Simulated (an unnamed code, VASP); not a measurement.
# Hf in VASP and in the unnamed code

```
Hf
1.0
     3.19670    0.00000    0.00000
    -1.59835    2.76842    0.00000
     0.00000    0.00000    5.05780
Hf
2
Direct
  0.33333 0.66667 0.25000
  0.66667 0.33333 0.75000
```

Alike in both runs: task relaxation of cell and atoms; functional PBE; k mesh 15 × 15 × 8; occupations gaussian, width 0.1 eV; no spin polarisation.

|  | VASP | unnamed code |
| --- | --- | --- |
| version | VASP 6.6.1 | unnamed code |
| potentials or method | VASP PAW PBE potentials, release 64 (Hf_pv) | scalar-relativistic, plane waves, PAW |
| plane-wave cutoff (eV) | 600 | 420 |
| valence electrons in the cell | 20 | 52 |

```csv
,VASP,unnamed code,unnamed code less VASP
"gap on the k mesh at the Fermi level, each at its own relaxed structure (eV)",none,none,-
relaxed volume (Å³/atom),22.44,22.54,+0.095
relaxed length of the cell vector where the two differ most in proportion (Å),5.059,5.068,+0.0090
```

A gap of «none» marks a metal or a gap that the smearing closes. VASP's potentials hold 20 valence electrons a cell and the unnamed code's 52, so a difference there can come from the potentials and not from the codes.

Neither program's run includes spin-orbit coupling.

Cost of the runs:

|  | VASP | unnamed code |
| --- | --- | --- |
| wall time | not given | 43 s |
| run on | 1 core | 1 thread |
| processor | Intel Xeon 6975P-C (Granite Rapids) | not recorded |
| launch command | `mpirun -np 1 vasp_std > vasp.out` | `dft run input.yaml --threads 1 --pin off --max-ram 2560MiB --backend cpu --events-out ev --progress --plain --runs-dir out` |

Each run was timed once on a shared host, so it is rough. The unnamed code's time covers its whole relaxation, of 4 steps. The unnamed code was a development build.
